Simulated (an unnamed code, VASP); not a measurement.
## BiN: VASP beside the unnamed code

```
Bi N
1.0
     0.00000    3.35687    3.35687
     3.35687    0.00000    3.35687
     3.35687    3.35687    0.00000
Bi N
2 2
Direct
  0.75000 0.75000 0.75000
  0.50000 0.50000 0.50000
  0.25000 0.25000 0.25000
  0.00000 0.00000 0.00000
```

Change from the starting cell: species swapped into the LiAl type (Fd-3m, No. 227).

Alike in both runs: functional PBE; k mesh 3 × 3 × 3; occupations gaussian, width 0.15 eV; no spin polarisation.

The unnamed code relaxed the structure, and its values are those at the end. VASP's run is a single point on that final structure, the one shown.

|  | VASP | unnamed code |
| --- | --- | --- |
| version | VASP 6.6.1 | unnamed code |
| potentials or method | VASP PAW PBE potentials, release 64 (Bi_d, N), cutoff 600 eV | scalar-relativistic, plane waves, PAW |
| valence electrons in the cell | 40 | 40 |

```csv
,VASP,unnamed code,unnamed code less VASP
gap on the k mesh at the Fermi level (eV),none,none,-
pressure (GPa),-0.3,-0.2,+0.11
```

A gap of «none» marks a metal or a gap that the smearing closes.

The k mesh is coarse, so the values compare programs but aren't converged. Neither program's run includes spin-orbit coupling.

How long it took:

|  | VASP | unnamed code |
| --- | --- | --- |
| wall time | not given | 5.8 s |
| run on | 1 core | 1 thread |
| processor | Intel Xeon Platinum 8375C (Ice Lake) | Arm Neoverse V1 |
| launch command | `mpirun -np 1 vasp_std > vasp.out` | `dft run input.yaml --threads 1 --pin off --max-ram 2560MiB --backend cpu --events-out ev --progress --plain --runs-dir out` |

Each run was timed once on a shared host, so it is rough. The unnamed code's time covers its whole relaxation, of 6 steps. The unnamed code was a development build. These times show the scale of the cost.
